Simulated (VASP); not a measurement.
# GaN (F-43m) in VASP: single point with LDA

Aim: the single point of GaN with LDA.

Program: VASP 6.6.1. These are calculated values, not measurements. Logs are shortened: lines on timing, memory, paths and dates and some standing lists are left out, and cuts for length are marked.

### Step 1. The cell of the first run

Symmetry: F-43m, No. 216, cubic system. Conventional cell: a = 4.455 Å, b = 4.455 Å, c = 4.455 Å, α = 90.00°, β = 90.00°, γ = 90.00°. Ga (site symmetry -43m) has 4 N at 1.93 Å within 2.6 Å. Within 2.6 Å of N (site symmetry -43m) lie 4 Ga at 1.93 Å.

### Step 2. Single point, LDA

Input file INCAR:

```
SYSTEM = GaN
PREC     = Accurate       ! precision mode
ENCUT    = 1330           ! plane-wave cutoff, eV
EDIFF    = 1E-6           ! SCF threshold, eV
ISMEAR   = 0              ! smearing method
SIGMA    = 0.02           ! smearing width, eV
LREAL    = .False.        ! projectors in reciprocal space
LASPH    = .True.         ! aspherical terms in the spheres
NELM     = 120            ! most SCF steps
ALGO     = Normal         ! electronic algorithm
ISIF     = 2              ! what is computed and relaxed
LWAVE    = .False.        ! write WAVECAR
LCHARG   = .False.        ! write CHGCAR
GGA      = CA             ! functional
NBANDS   = 16             ! bands
GGA_COMPAT= .False.
```

Input file KPOINTS:

```
Automatic mesh
0
Gamma
  10 10 10
  0 0 0
```

Input file POSCAR:

```
GaN
1.0
    0.0000000000      2.2276025176      2.2276025176
    2.2276025176      0.0000000000      2.2276025176
    2.2276025176      2.2276025176      0.0000000000
Ga N
1 1
Direct
    0.0000000000      0.0000000000      0.0000000000
    0.2500000000      0.2500000000      0.2500000000
```

Potentials or basis: VASP PAW LDA potentials, release 64 (Ga_d, N_h).

On the command line:

```console
$ cat potpaw_LDA.64/Ga_d/POTCAR potpaw_LDA.64/N_h/POTCAR > POTCAR
$ mpirun -np 1 vasp_std > vasp.out
```

OUTCAR:

```text
SYSTEM = GaN
   PREC = Accurate
   ENCUT = 1330
   EDIFF = 1E-6
   ISMEAR = 0
   LREAL = .False.
   LASPH = .True.
   NELM = 120
   ISIF = 2
   GGA = CA

 ion  position               nearest neighbor table
   1  0.000  0.000  0.000-   2 1.93   2 1.93   2 1.93   2 1.93
   2  0.250  0.250  0.250-   1 1.93   1 1.93   1 1.93   1 1.93

  LATTYP: Found a face centered cubic cell.
 ALAT       =     4.4552050352

  Lattice vectors:

 A1 = (   0.0000000000,   2.2276025176,   2.2276025176)
 A2 = (   2.2276025176,   0.0000000000,   2.2276025176)
 A3 = (   2.2276025176,   2.2276025176,   0.0000000000)

Analysis of symmetry for initial positions (statically):
=====================================================================
 Subroutine PRICEL returns:
 Original cell was already a primitive cell.

 Routine SETGRP: Setting up the symmetry group for a
 face centered cubic supercell.

 Subroutine GETGRP returns: Found 24 space group operations
 (whereof 24 operations were pure point group operations)
 out of a pool of 48 trial point group operations.

The static configuration has the point symmetry T_d .

Analysis of symmetry for dynamics (positions and initial velocities):
=====================================================================
 Subroutine PRICEL returns:
 Original cell was already a primitive cell.

 Routine SETGRP: Setting up the symmetry group for a
 face centered cubic supercell.

 Subroutine GETGRP returns: Found 24 space group operations
 (whereof 24 operations were pure point group operations)
 out of a pool of 48 trial point group operations.

The dynamic configuration has the point symmetry T_d .

 Subroutine INISYM returns: Found 24 space group operations
 (whereof 24 operations are pure point group operations),
 and found     1 'primitive' translations

----------------------------------------------------------------------------------------

                                     Primitive cell

  volume of cell :      22.1077

  direct lattice vectors                    reciprocal lattice vectors
     0.000000000  2.227602518  2.227602518    -0.224456561  0.224456561  0.224456561
     2.227602518  0.000000000  2.227602518     0.224456561 -0.224456561  0.224456561
     2.227602518  2.227602518  0.000000000     0.224456561  0.224456561 -0.224456561

  length of vectors
     3.150305692  3.150305692  3.150305692     0.388770167  0.388770167  0.388770167

  position of ions in fractional coordinates (direct lattice)
     0.000000000  0.000000000  0.000000000
     0.250000000  0.250000000  0.250000000

  ion indices of the primitive-cell ions
   primitive index   ion index
                 1           1
                 2           2

----------------------------------------------------------------------------------------

 KPOINTS: Automatic mesh

Automatic generation of k-mesh.
 Grid dimensions read from file:
 generate k-points for:   10   10   10

 Generating k-lattice:

  Cartesian coordinates                     Fractional coordinates (reciprocal lattice)
    -0.022445656  0.022445656  0.022445656     0.100000000  0.000000000  0.000000000
     0.022445656 -0.022445656  0.022445656     0.000000000  0.100000000  0.000000000
     0.022445656  0.022445656 -0.022445656     0.000000000  0.000000000  0.100000000

  Length of vectors
     0.038877017  0.038877017  0.038877017

  Shift w.r.t. Gamma in fractional coordinates (k-lattice)
     0.000000000  0.000000000  0.000000000

 Subroutine IBZKPT returns following result:
 ===========================================

 Found     47 irreducible k-points:

 Following reciprocal coordinates:
            Coordinates               Weight
  0.000000  0.000000  0.000000      1.000000
  0.100000  0.000000  0.000000      8.000000
  0.200000  0.000000  0.000000      8.000000
  0.300000  0.000000  0.000000      8.000000
  0.400000  0.000000  0.000000      8.000000
  0.500000  0.000000  0.000000      4.000000
[... 16 lines left out ...]
  0.300000  0.300000  0.000000      6.000000
  0.400000  0.300000  0.000000     24.000000
 [... further k-points ...]
   k-points           NKPTS =     47   k-points in BZ     NKDIM =     47   number of bands    NBANDS=     16
   number of dos      NEDOS =    301   number of ions     NIONS =      2
   total plane-waves  NPLWV =  64000
   dimension x,y,z NGX =    40 NGY =   40 NGZ =   40
   dimension x,y,z NGXF=    80 NGYF=   80 NGZF=   80
   ions per type =               1   1
   NGX,Y,Z   is equivalent  to a cutoff of  21.11, 21.11, 21.11 a.u.
   NGXF,Y,Z  is equivalent  to a cutoff of  42.22, 42.22, 42.22 a.u.
 SYSTEM =  GaN
   PREC   = accura    normal or accurate (medium, high low for compatibility)
   ISTART =      0    job   : 0-new  1-cont  2-samecut
   ICHARG =      2    charge: 1-file 2-atom 10-const
   ISPIN  =      1    spin polarized calculation?
   LNONCOLLINEAR =      F non collinear calculations
   LSORBIT =      F    spin-orbit coupling
   LASPH  =      T    aspherical Exc in radial PAW
   ENCUT  = 1330.0 eV  97.75 Ry    9.89 a.u.   9.37  9.37  9.37*2*pi/ulx,y,z
   NELM   =    120;   NELMIN=  2; NELMDL= -5     # of ELM steps
   EDIFF  = 0.1E-05   stopping-criterion for ELM
   LREAL  =      F    real-space projection
   EDIFFG = 0.1E-04   stopping-criterion for IOM
   NSW    =      0    number of steps for IOM
   IBRION =     -1    ionic relax: 0-MD 1-quasi-New 2-CG
   NFREE  =      0    steps in history (QN), initial steepest desc. (CG)
   ISIF   =      2    stress and relaxation
   ISYM   =      2    0-nonsym 1-usesym 2-fastsym
   POTIM  = 0.5000    time-step for ionic-motion
   TEBEG  =    0.0;   TEEND  =   0.0 temperature during run
   PSTRESS=    0.0 pullay stress
   NELECT =      18.0000    total number of electrons
   NUPDOWN=      -1.0000    fix difference up-down
   EMIN   =  10.00;   EMAX   =-10.00  energy-range for DOS
   EFERMI =   0.00;   METHOD = LEGACY
   ISMEAR =     0;   SIGMA  =   0.02  broadening in eV -4-tet -1-fermi 0-gaus
   EFERMI_NEDOS =   21; number of points for ismear=-14 and -15
   IALGO  =     38    algorithm
   IMIX   =      4    mixing-type and parameters
     AMIX     =   0.40;   BMIX     =  1.00
     AMIX_MAG =   1.60;   BMIX_MAG =  1.00
  volume/ion in A,a.u.               =      11.05        74.59
  Fermi-wavevector in a.u.,A,eV,Ry     =   1.528685  2.888796 31.795148  2.336877
  Thomas-Fermi vector in A             =   2.636410
   LORBIT       =      0    0 simple, 1 ext, 2 COOP (PROOUT), +10 PAW based schemes
   GGA     = CA    functional components
   LHFCALC =     F    Hartree Fock is set to
   AEXX    =    0.0000 exact exchange contribution
   IVDW    =     0    specifies the selected vdW correction
   LEPSILON=     F    determine dielectric tensor
   LRPA    =     F    only Hartree local field effects (RPA)
 non-spin polarized calculation
 Gauss-broadening in eV      SIGMA  =   0.02
  energy-cutoff  :     1330.00
  volume of cell :       22.11
 maximum number of plane-waves:      2454
 NGX is ok and might be reduce to    40

 number of electron      18.0000001 magnetization

 Free energy of the ion-electron system (eV)
  ---------------------------------------------------
  ext. energy  EPLUGINS =         0.00000000
  ---------------------------------------------------
  free energy    TOTEN  =       -13.94714376 eV

  energy without entropy =      -13.94714376  energy(sigma->0) =      -13.94714376

 E-fermi :   5.9464     XC(G=0): -12.3197

 val. band max:        5.7396090862   @ k =   0.0000   0.0000   0.0000
 cond. band min:       7.7142908736   @ k =   0.0000   0.0000   0.0000
 fundamental gap:      1.9746817874
 Fermi energy:         5.9463920049

 k-point     1 :       0.0000    0.0000    0.0000
  band No.  band energies     occupation
      1     -10.3680      2.00000
      2      -7.8510      2.00000
      3      -7.8510      2.00000
      4      -7.8510      2.00000
      5      -7.4965      2.00000
      6      -7.4965      2.00000
[... 8 lines left out ...]
     15      24.6848      0.00000
     16      24.6848      0.00000

 k-point     2 :       0.1000    0.0000    0.0000
  band No.  band energies     occupation
      1     -10.2483      2.00000
      2      -7.8360      2.00000
      3      -7.8360      2.00000
      4      -7.8131      2.00000
      5      -7.4981      2.00000
      6      -7.4981      2.00000
[... 8 lines left out ...]
     15      23.4031      0.00000
     16      23.4031      0.00000

 k-point     3 :       0.2000    0.0000    0.0000
  band No.  band energies     occupation
      1      -9.9465      2.00000
      2      -7.8011      2.00000
      3      -7.8011      2.00000
      4      -7.6471      2.00000
      5      -7.4970      2.00000
      6      -7.4970      2.00000
[... 8 lines left out ...]
     15      22.6279      0.00000
     16      22.6279      0.00000

 k-point     4 :       0.3000    0.0000    0.0000
  band No.  band energies     occupation
      1      -9.6286      2.00000
      2      -7.7703      2.00000
      3      -7.7703      2.00000
      4      -7.4820      2.00000
      5      -7.4820      2.00000
      6      -7.2216      2.00000
[... 8 lines left out ...]
     15      23.1365      0.00000
     16      23.1365      0.00000
[... 324 lines left out ...]
 k-point    22 :      -0.2000    0.2000    0.0000
  band No.  band energies     occupation
      1      -9.5312      2.00000
      2      -7.7535      2.00000
      3      -7.7358      2.00000
      4      -7.5221      2.00000
      5      -7.5159      2.00000
      6      -7.0255      2.00000
[... 8 lines left out ...]
     15      23.2409      0.00000
     16      26.5336      0.00000

 k-point    23 :       0.3000    0.3000    0.0000
  band No.  band energies     occupation
      1      -9.4398      2.00000
      2      -7.6981      2.00000
      3      -7.6411      2.00000
      4      -7.6411      2.00000
      5      -7.4409      2.00000
      6      -7.0096      2.00000
[... 8 lines left out ...]
     15      28.0545      0.00000
     16      28.6424      0.00000

 k-point    24 :       0.4000    0.3000    0.0000
  band No.  band energies     occupation
      1      -9.3201      2.00000
      2      -7.7166      2.00000
      3      -7.6038      2.00000
      4      -7.6025      2.00000
      5      -7.4297      2.00000
      6      -6.5047      2.00000
[... 8 lines left out ...]
     15      28.4441      0.00000
     16      28.4784      0.00000

 [... further k-points ...]
[... 5 lines left out ...]
  --------------------------------------------------------------------------------------
  -------------------------------------------------------------------------------------
  Total        0.1376871      0.1376871      0.1376871     -0.0000000      0.0000000     -0.0000000
  in kB        9.9783947      9.9783947      9.9783947     -0.0000000      0.0000000     -0.0000000
  external PRESSURE =       9.9783947 kB  Pullay stress =       0.0000000 kB

 VOLUME and BASIS-vectors are now :
 -----------------------------------------------------------------------------
  energy-cutoff  :     1330.00
  volume of cell :       22.11
      direct lattice vectors                 reciprocal lattice vectors
     0.000000000  2.227602518  2.227602518    -0.224456561  0.224456561  0.224456561
     2.227602518  0.000000000  2.227602518     0.224456561 -0.224456561  0.224456561
     2.227602518  2.227602518  0.000000000     0.224456561  0.224456561 -0.224456561

 POSITION                                       TOTAL-FORCE (eV/Angst)
 -----------------------------------------------------------------------------------
      0.00000      0.00000      0.00000         0.000000      0.000000      0.000000
      1.11380      1.11380      1.11380        -0.000000     -0.000000     -0.000000
 -----------------------------------------------------------------------------------
    total drift:                               -0.000000     -0.000000     -0.000000

  FREE ENERGIE OF THE ION-ELECTRON SYSTEM (eV)
  ---------------------------------------------------
  free  energy   TOTEN  =       -13.9471437624 eV

  energy  without entropy=      -13.9471437624  energy(sigma->0) =      -13.94714376
```

Wall time 73 s (1 thread of Intel Xeon Platinum 8259CL at 2.50GHz (Skylake/Cascade Lake), shared host); peak memory 0.25 GiB.

What came out:

| Item | Value |
| --- | --- |
| Free energy | -13.9471 eV |
| Pressure | 1.0 GPa |
| Band gap on the k mesh | 1.97 eV |
